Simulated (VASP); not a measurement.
Input of a VASP 6.6.1 run:

The input INCAR:

```
PREC = Accurate
ENCUT = 600
EDIFF = 1E-6
ISMEAR = 0
SIGMA = 0.1
LREAL = False
LASPH = True
NELM = 120
ALGO = Normal
ISIF = 2
LWAVE = False
LCHARG = True
GGA = PE
LELF = True
LVHAR = True
NBANDS = 31
GGA_COMPAT = False
```

KPOINTS

```
Automatic mesh
0
Gamma
  4 4 4
```

The input POSCAR:

```
Hf2Mg
1.0
    0.0000000000      6.1234052011      6.1234052011
    6.1234052011      0.0000000000      6.1234052011
    6.1234052011      6.1234052011      0.0000000000
Mg Hf
2 4
Direct
    0.5000000000      0.5000000000      0.5000000000
    0.7500000000      0.7500000000      0.7500000000
    0.6250000000      0.6250000000      0.6250000000
    0.1250000000      0.6250000000      0.6250000000
    0.6250000000      0.6250000000      0.1250000000
    0.6250000000      0.1250000000      0.6250000000
```

Potentials or basis: VASP PAW PBE potentials, release 64 (Mg, Hf_pv).

Command:

```console
$ cat potpaw_PBE.64/Mg/POTCAR potpaw_PBE.64/Hf_pv/POTCAR > POTCAR
$ mpirun -np 1 vasp_std > vasp.out
```

Problem. Predict the pressure.

Solution. 0.1 GPa.

Problem. Predict the band gap on the k mesh.

Solution. Zero (bands 22 and 23 overlap by 0.09 eV).

Caveat: spin-orbit coupling is left out, which moves the levels of the heavy elements.

Timing: the PBE single point behind this (6 atoms in its input) needed 6.5 min of wall time on one MPI rank of Intel Xeon 8481C. The host was shared with other jobs.
